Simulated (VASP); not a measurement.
A run of VASP 6.6.1 is set up as follows.

INCAR

```
SYSTEM = AgO
PREC     = Accurate       ! precision mode
ENCUT    = 600            ! plane-wave cutoff, eV
EDIFF    = 1E-7           ! SCF threshold, eV
ISMEAR   = -1             ! smearing method
SIGMA    = 0.1            ! smearing width, eV
LREAL    = .FALSE.        ! projectors in reciprocal space
LASPH    = .TRUE.         ! aspherical terms in the spheres
NELM     = 120            ! most SCF steps
ALGO     = Normal         ! electronic algorithm
ISIF     = 3              ! what is computed and relaxed
LWAVE    = .FALSE.        ! write WAVECAR
LCHARG   = .FALSE.        ! write CHGCAR
GGA      = PS             ! functional
IBRION   = 2              ! ionic algorithm
NSW      = 60             ! ionic steps
EDIFFG   = -0.01          ! ionic threshold
GGA_COMPAT= .FALSE.      
NELMIN   = 4
```

The input KPOINTS:

```
regular mesh
0
G
  6 6 6
  0 0 0
```

File POSCAR:

```
AgO
1.0
    3.1082690000      0.0000000000      0.0000000000
    0.0000000000      3.1082690000      0.0000000000
    0.0000000000      0.0000000000      3.1082690000
Ag O
1 1
Direct
    0.0000000000      0.0000000000      0.0000000000
    0.5000000000      0.5000000000      0.5000000000
```

Potentials or basis: VASP PAW PBE potentials, release 64 (Ag, O).

Command:

```bash
$ cat potpaw_PBE.64/Ag/POTCAR potpaw_PBE.64/O/POTCAR > POTCAR
$ mpirun -np 1 vasp_std > vasp.out
```

**Question.** What does it give for the relaxed volume?

**Answer.** 11.33 Å³/atom.

**Question.** What does it give for the space group after relaxing (to 0.1 Å)?

**Answer.** Pm-3m (No. 221).

Final structure:
```cif
data_structure
_symmetry_space_group_name_H-M 'P 1'
_symmetry_Int_Tables_number 1
_cell_length_a 2.8301
_cell_length_b 2.8301
_cell_length_c 2.8301
_cell_angle_alpha 90.000
_cell_angle_beta 90.000
_cell_angle_gamma 90.000
_cell_volume 22.67
loop_
_atom_site_label
_atom_site_type_symbol
_atom_site_fract_x
_atom_site_fract_y
_atom_site_fract_z
_atom_site_occupancy
Ag1 Ag 0.00000 0.00000 0.00000 1
O1 O 0.50000 0.50000 0.50000 1
```

Caveat: the volume moved by over 15 % at a fixed basis, so the end points are rough; the PAW data sets were made with another functional, which shifts forces and pressure a little; an odd number of electrons without spin polarisation forces a metal; a magnetic or distorted state may lie lower.

Cost: the PBEsol cell relaxation behind this (2 atoms in its input) took 34 s of wall time on one MPI rank of Intel Xeon (Emerald Rapids). The host was shared with other jobs.
